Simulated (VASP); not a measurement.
# Sc4Br (P6/mmm) in VASP: further runs, part 2 of 2

VASP 6.6.1. The steps go on from the part before.

### 3 Relaxation of cell and atoms, PBE

This run uses another cell than the first one, of 26.69 Å³/atom.

INCAR reads:

```
SYSTEM = Sc4Br
ALGO = Normal ; EDIFF = 1E-6
EDIFFG = -0.04 ; ENCUT = 600
GGA = PE ; IBRION = 2
ISIF = 3 ; ISMEAR = 0
LASPH = .True. ; LCHARG = .False.
LREAL = .False. ; LWAVE = .False.
NELM = 80 ; NSW = 90
PREC = Accurate ; SIGMA = 0.1
```

KPOINTS reads:

```
k-points
0
Gamma
  3 3 4
  0 0 0
```

POSCAR reads:

```
Sc4Br
1.0
    5.8701093800      0.0000000000      0.0000000000
   -2.9350546900      5.0836638400      0.0000000000
    0.0000000000      0.0000000000      4.4721145800
Sc Br
4 1
Direct
    0.5000000000      0.0000000000      0.5000000000
    0.0000000000      0.5000000000      0.5000000000
    0.5000000000      0.5000000000      0.5000000000
    0.0000000000      0.0000000000      0.5000000000
    0.0000000000      0.0000000000      0.0000000000
```

Potentials or basis: VASP PAW PBE potentials, release 64 (Sc_sv, Br).

Started as:

```console
> cat potpaw_PBE.64/Sc_sv/POTCAR potpaw_PBE.64/Br/POTCAR > POTCAR
> mpirun -np 1 vasp_std > vasp.out
```

OUTCAR:

```text
SYSTEM = Sc4Br
   EDIFF = 1E-6
   EDIFFG = -0.04
   ENCUT = 600
   GGA = PE
   IBRION = 2
   ISIF = 3
   ISMEAR = 0
   LASPH = .True.
   LREAL = .False.
   NELM = 80
   NSW = 90
   PREC = Accurate

 ion  position               nearest neighbor table
   1  0.500  0.000  0.500-   2 2.94   3 2.94   3 2.94   2 2.94   4 2.94   4 2.94
   2  0.000  0.500  0.500-   1 2.94   4 2.94   4 2.94   1 2.94   3 2.94   3 2.94
   3  0.500  0.500  0.500-   1 2.94   4 2.94   1 2.94   4 2.94   2 2.94   2 2.94
   4  0.000  0.000  0.500-   5 2.24   5 2.24   2 2.94   3 2.94   2 2.94   3 2.94   1 2.94   1 2.94

   5  0.000  0.000  0.000-   4 2.24   4 2.24

  LATTYP: Found a hexagonal cell.
 ALAT       =     5.8701093800
 C/A-ratio  =     0.7618451873

  Lattice vectors:

 A1 = (   5.8701093800,   0.0000000000,   0.0000000000)
 A2 = (  -2.9350546900,   5.0836638400,   0.0000000000)
 A3 = (   0.0000000000,   0.0000000000,   4.4721145800)

Analysis of symmetry for initial positions (statically):
=====================================================================
 Subroutine PRICEL returns:
 Original cell was already a primitive cell.

 Routine SETGRP: Setting up the symmetry group for a
 hexagonal supercell.

 Subroutine GETGRP returns: Found 24 space group operations
 (whereof 24 operations were pure point group operations)
 out of a pool of 24 trial point group operations.

The static configuration has the point symmetry D_6h.

Analysis of symmetry for dynamics (positions and initial velocities):
=====================================================================
 Subroutine PRICEL returns:
 Original cell was already a primitive cell.

 Routine SETGRP: Setting up the symmetry group for a
 hexagonal supercell.

 Subroutine GETGRP returns: Found 24 space group operations
 (whereof 24 operations were pure point group operations)
 out of a pool of 24 trial point group operations.

The dynamic configuration has the point symmetry D_6h.

 Subroutine INISYM returns: Found 24 space group operations
 (whereof 24 operations are pure point group operations),
 and found     1 'primitive' translations

----------------------------------------------------------------------------------------

                                     Primitive cell

  volume of cell :     133.4553

  direct lattice vectors                    reciprocal lattice vectors
     5.870109380  0.000000000  0.000000000     0.170354577  0.098354261  0.000000000
    -2.935054690  5.083663840  0.000000000     0.000000000  0.196708522  0.000000000
     0.000000000  0.000000000  4.472114580     0.000000000  0.000000000  0.223607867

  length of vectors
     5.870109380  5.870109375  4.472114580     0.196708522  0.196708522  0.223607867

  position of ions in fractional coordinates (direct lattice)
     0.500000000  0.000000000  0.500000000
     0.000000000  0.500000000  0.500000000
     0.500000000  0.500000000  0.500000000
     0.000000000  0.000000000  0.500000000
     0.000000000  0.000000000  0.000000000

  ion indices of the primitive-cell ions
   primitive index   ion index
                 1           1
                 2           2
                 3           3
                 4           4
                 5           5

----------------------------------------------------------------------------------------

 KPOINTS: k-points

Automatic generation of k-mesh.
 Grid dimensions read from file:
 generate k-points for:    3    3    4

 Generating k-lattice:

  Cartesian coordinates                     Fractional coordinates (reciprocal lattice)
     0.056784859  0.032784754  0.000000000     0.333333333 -0.000000000  0.000000000
     0.000000000  0.065569507  0.000000000     0.000000000  0.333333333  0.000000000
     0.000000000  0.000000000  0.055901967     0.000000000  0.000000000  0.250000000

  Length of vectors
     0.065569507  0.065569507  0.055901967

  Shift w.r.t. Gamma in fractional coordinates (k-lattice)
     0.000000000  0.000000000  0.000000000

 Subroutine IBZKPT returns following result:
 ===========================================

 Found      9 irreducible k-points:

 Following reciprocal coordinates:
            Coordinates               Weight
  0.000000  0.000000  0.000000      1.000000
  0.333333  0.000000  0.000000      6.000000
  0.333333  0.333333  0.000000      2.000000
  0.000000  0.000000  0.250000      2.000000
  0.333333  0.000000  0.250000     12.000000
  0.333333  0.333333  0.250000      4.000000
  0.000000  0.000000  0.500000      1.000000
  0.333333  0.000000  0.500000      6.000000
  0.333333  0.333333  0.500000      2.000000
   k-points           NKPTS =      9   k-points in BZ     NKDIM =      9   number of bands    NBANDS=     30
   number of dos      NEDOS =    301   number of ions     NIONS =      5
   total plane-waves  NPLWV =  82944
   dimension x,y,z NGX =    48 NGY =   48 NGZ =   36
   dimension x,y,z NGXF=    96 NGYF=   96 NGZF=   72
   ions per type =               4   1
   NGX,Y,Z   is equivalent  to a cutoff of  13.59, 13.59, 13.38 a.u.
   NGXF,Y,Z  is equivalent  to a cutoff of  27.19, 27.19, 26.77 a.u.
 SYSTEM =  Sc4Br
   PREC   = accura    normal or accurate (medium, high low for compatibility)
   ISTART =      0    job   : 0-new  1-cont  2-samecut
   ICHARG =      2    charge: 1-file 2-atom 10-const
   ISPIN  =      1    spin polarized calculation?
   LNONCOLLINEAR =      F non collinear calculations
   LSORBIT =      F    spin-orbit coupling
   LASPH  =      T    aspherical Exc in radial PAW
   ENCUT  =  600.0 eV  44.10 Ry    6.64 a.u.  11.72 11.72  8.93*2*pi/ulx,y,z
   NELM   =     80;   NELMIN=  2; NELMDL= -5     # of ELM steps
   EDIFF  = 0.1E-05   stopping-criterion for ELM
   LREAL  =      F    real-space projection
   EDIFFG = -.4E-01   stopping-criterion for IOM
   NSW    =     90    number of steps for IOM
   IBRION =      2    ionic relax: 0-MD 1-quasi-New 2-CG
   NFREE  =      1    steps in history (QN), initial steepest desc. (CG)
   ISIF   =      3    stress and relaxation
   ISYM   =      2    0-nonsym 1-usesym 2-fastsym
   POTIM  = 0.5000    time-step for ionic-motion
   TEBEG  =    0.0;   TEEND  =   0.0 temperature during run
   PSTRESS=    0.0 pullay stress
   NELECT =      51.0000    total number of electrons
   NUPDOWN=      -1.0000    fix difference up-down
   EMIN   =  10.00;   EMAX   =-10.00  energy-range for DOS
   EFERMI =   0.00;   METHOD = LEGACY
   ISMEAR =     0;   SIGMA  =   0.10  broadening in eV -4-tet -1-fermi 0-gaus
   EFERMI_NEDOS =   21; number of points for ismear=-14 and -15
   IALGO  =     38    algorithm
   IMIX   =      4    mixing-type and parameters
     AMIX     =   0.40;   BMIX     =  1.00
     AMIX_MAG =   1.60;   BMIX_MAG =  1.00
  volume/ion in A,a.u.               =      26.69       180.12
  Fermi-wavevector in a.u.,A,eV,Ry     =   1.188009  2.245011 19.202778  1.411364
  Thomas-Fermi vector in A             =   2.324147
   LORBIT       =      0    0 simple, 1 ext, 2 COOP (PROOUT), +10 PAW based schemes
   GGA     = PE    functional components
   LHFCALC =     F    Hartree Fock is set to
   AEXX    =    0.0000 exact exchange contribution
   IVDW    =     0    specifies the selected vdW correction
   LEPSILON=     F    determine dielectric tensor
   LRPA    =     F    only Hartree local field effects (RPA)
 conjugate gradient relaxation of ions
 non-spin polarized calculation
 Gauss-broadening in eV      SIGMA  =   0.10
  energy-cutoff  :      600.00
  volume of cell :      133.46
 maximum number of plane-waves:      4470
 NGX is ok and might be reduce to    48

--------------------------------------- Ionic step        1  -------------------------------------------

 number of electron      50.9999997 magnetization

 Free energy of the ion-electron system (eV)
  ---------------------------------------------------
  ext. energy  EPLUGINS =         0.00000000
  ---------------------------------------------------
  free energy    TOTEN  =       -22.53171920 eV

  energy without entropy =      -22.50341346  energy(sigma->0) =      -22.51756633

------------------------ aborting loop because EDIFF is reached ----------------------------------------

  FORCE on cell =-STRESS in cart. coord.  units (eV):
  Direction    XX          YY          ZZ          XY          YZ          ZX
  --------------------------------------------------------------------------------------
  -------------------------------------------------------------------------------------
  Total        7.6696899      7.6696899     16.4459661      0.0000000     -0.0000000      0.0000000
  in kB       92.0772726     92.0772724    197.4394948      0.0000000     -0.0000000      0.0000000
  external PRESSURE =     127.1980133 kB  Pullay stress =       0.0000000 kB
[... 219 lines left out ...]
  energy  without entropy=      -23.8711263916  energy(sigma->0) =      -23.89828192

--------------------------------------- Ionic step        7  -------------------------------------------

 number of electron      51.0000007 magnetization

 Free energy of the ion-electron system (eV)
  ---------------------------------------------------
  ext. energy  EPLUGINS =         0.00000000
  ---------------------------------------------------
  free energy    TOTEN  =       -23.92587524 eV

  energy without entropy =      -23.87201650  energy(sigma->0) =      -23.89894587

 E-fermi :   2.2259     XC(G=0):  -8.1120

 val. band max:        2.2135892008   @ k =   0.3333   0.0000   0.0000
 cond. band min:       2.2362812375   @ k =   0.0000   0.0000   0.2500
 fundamental gap:      0.0226920367
 Fermi energy:         2.2259179212

 k-point     1 :       0.0000    0.0000    0.0000
  band No.  band energies     occupation
      1     -47.9585      2.00000
      2     -47.9148      2.00000
      3     -47.9148      2.00000
      4     -47.4413      2.00000
      5     -26.7509      2.00000
      6     -26.7070      2.00000
[... 318 lines left out ...]
  FREE ENERGIE OF THE ION-ELECTRON SYSTEM (eV)
  ---------------------------------------------------
  free  energy   TOTEN  =       -23.9258752402 eV

  energy  without entropy=      -23.8720165023  energy(sigma->0) =      -23.89894587

 reached required accuracy - stopping structural energy minimisation
```

OSZICAR:

```text
N       E                     dE             d eps       ncg     rms          rms(c)
DAV:   1     0.112128473255E+04    0.11213E+04   -0.24375E+04   540   0.191E+03
DAV:   2     0.860331806668E+02   -0.10353E+04   -0.10272E+04   892   0.777E+02
DAV:   3    -0.172276932778E+02   -0.10326E+03   -0.10182E+03   878   0.349E+02
[... 87 lines left out ...]
DAV:   4    -0.239259279230E+02    0.50553E-04   -0.85829E-04   856   0.193E-01    0.659E-02
DAV:   5    -0.239258755706E+02    0.52352E-04   -0.47294E-04   856   0.151E-01    0.269E-02
DAV:   6    -0.239258762241E+02   -0.65347E-06   -0.75328E-05   866   0.639E-02    0.114E-02
DAV:   7    -0.239258754247E+02    0.79941E-06   -0.19294E-05   712   0.338E-02    0.288E-03
DAV:   8    -0.239258752402E+02    0.18450E-06   -0.10677E-06   426   0.131E-02
   7 F= -.23925875E+02 E0= -.23898946E+02  d E =-.437799E-03
```

CONTCAR:

```text
Sc4Br
   1.00000000000000
     6.3275506623862485    0.0000000000000000    0.0000000000000000
    -3.1637753311931243    5.4798196098424334   -0.0000000000000000
     0.0000000000000000    0.0000000000000000    5.0543146931612428
  Sc              Br
     4     1
Direct
     0.5000000000000000    1.0000000000000000    0.5000000000000000
     0.0000000000000000    0.5000000000000000    0.5000000000000000
     0.5000000000000000    0.5000000000000000    0.5000000000000000
     0.0000000000000000    0.0000000000000000    0.5000000000000000
     0.0000000000000000    1.0000000000000000    1.0000000000000000

  0.00000000E+00  0.00000000E+00  0.00000000E+00
  0.00000000E+00  0.00000000E+00  0.00000000E+00
  0.00000000E+00  0.00000000E+00  0.00000000E+00
  0.00000000E+00  0.00000000E+00  0.00000000E+00
  0.00000000E+00  0.00000000E+00  0.00000000E+00
```

Wall time 8.9 min (1 thread of Oxide Virtual Turin-like, shared host); peak memory 0.26 GiB.

Results:

```yaml
Free_energy: -23.9259 eV
Relaxed_volume: 35.05 Å³/atom
Relaxed_cell: a = 6.328 Å, b = 6.328 Å, c = 5.054 Å, α = 90.00°, β = 90.00°, γ = 120.00°
Space_group_after_relaxing_to_0.1_Å: P6/mmm (No. 191)
Energy_gained_by_relaxing: 278.8 meV/atom
Ionic_steps: 7
Pressure_after_relaxing: 0.0 GPa
Band_gap_on_the_k_mesh: zero (an odd number of electrons rules out a gap without spin polarisation)
```

Step by step:
| step | energy change (eV) | largest force (eV/Å) | pressure (GPa) | volume (Å³) |
| --- | --- | --- | --- | --- |
| 1 | 0.0000 | 0.0000 | 12.72 | 133.46 |
| 2 | -1.3723 | 0.0000 | -0.40 | 178.36 |
| 3 | -1.3812 | 0.0000 | 0.42 | 172.53 |
| 4 | -1.3819 | 0.0000 | 0.25 | 173.67 |
| 5 | -1.3925 | 0.0000 | -0.02 | 175.24 |
| 6 | -1.3937 | 0.0000 | -0.13 | 175.97 |
| 7 | -1.3942 | 0.0000 | -0.03 | 175.25 |

Final structure:
```
CELL_PARAMETERS angstrom
6.32755 0.00000 0.00000
-3.16378 5.47982 0.00000
0.00000 0.00000 5.05431
ATOMIC_POSITIONS crystal
Sc 0.50000 0.00000 0.50000
Sc 0.00000 0.50000 0.50000
Sc 0.50000 0.50000 0.50000
Sc 0.00000 0.00000 0.50000
Br 0.00000 0.00000 0.00000
```

Levels at points of the mesh, in eV from the Fermi level:
```csv
k point,band 23,band 24,band 25,band 26,band 27,band 28,band 29,band 30
"(0.00, 0.00, 0.00)",-1.41,-1.28,-0.38,-0.38,-0.18,-0.09,0.87,1.10
"(0.00, 0.00, 0.50)",-1.28,-1.16,-0.50,-0.50,0.58,0.58,1.09,1.12
```

Caveat: the k points lie up to 0.38 Å⁻¹ apart in the final cell, too coarse for converged energies and pressures of a metal; the volume moved by over 15 % at a fixed basis, so the end points are rough.

The gap in the log of VASP goes by the Fermi energy; the results here count the filled bands.